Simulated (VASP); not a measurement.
TiTeSe, a slab with vacuum:

```
CELL_PARAMETERS angstrom
3.63204 0.00000 0.00000
-1.81602 3.14544 0.00000
0.00000 0.00000 31.28143
ATOMIC_POSITIONS crystal
Ti 0.33333 0.66667 0.29219
Se 0.66667 0.33333 0.33889
Te 0.66667 0.33333 0.23205
```

Base run:

* Program: VASP 6.6.1
* Functional: r2SCAN
* Potentials or basis: VASP PAW PBE potentials, release 64 (Ti_sv, Se, Te)
* Cutoff: 440 eV
* k mesh: 12 × 12 × 1
* Occupations: gaussian, width 0.01 eV
* Spin: no spin polarisation

Its results: band gap on the k mesh 0.49 eV (least direct gap 0.96 eV); largest force 0.034 eV/Å.

**Question.** The run is repeated on the same cell with these changes: functional from r2SCAN to PBE; cutoff from 440 eV to 400 eV; further incar settings from ALGO = Normal; EDIFF = 1e-06; NBANDS = 19 to ALGO = Normal; EDIFF = 1e-06; NBANDS = 19; NELMDL = -8. What comes out?

**Answer.** Band gap on the k mesh 0.24 eV (least direct gap 0.65 eV); largest force 0.267 eV/Å.

Caveats: spin-orbit coupling is left out, which moves the levels of the heavy elements; the PAW data sets were made with another functional, which shifts forces and pressure a little (at least some runs).

A k mesh can miss the band edges.

Wall times with 3 atoms in the input: PBE single point, 2.5 min; r2SCAN single point, 10 min. They ran on one MPI rank of Intel Xeon 6975P-C (Granite Rapids). Launch command: `mpirun -np 1 vasp_std > vasp.out`. The times give a sense of scale, and aren't a controlled comparison. The hosts were shared with other jobs.
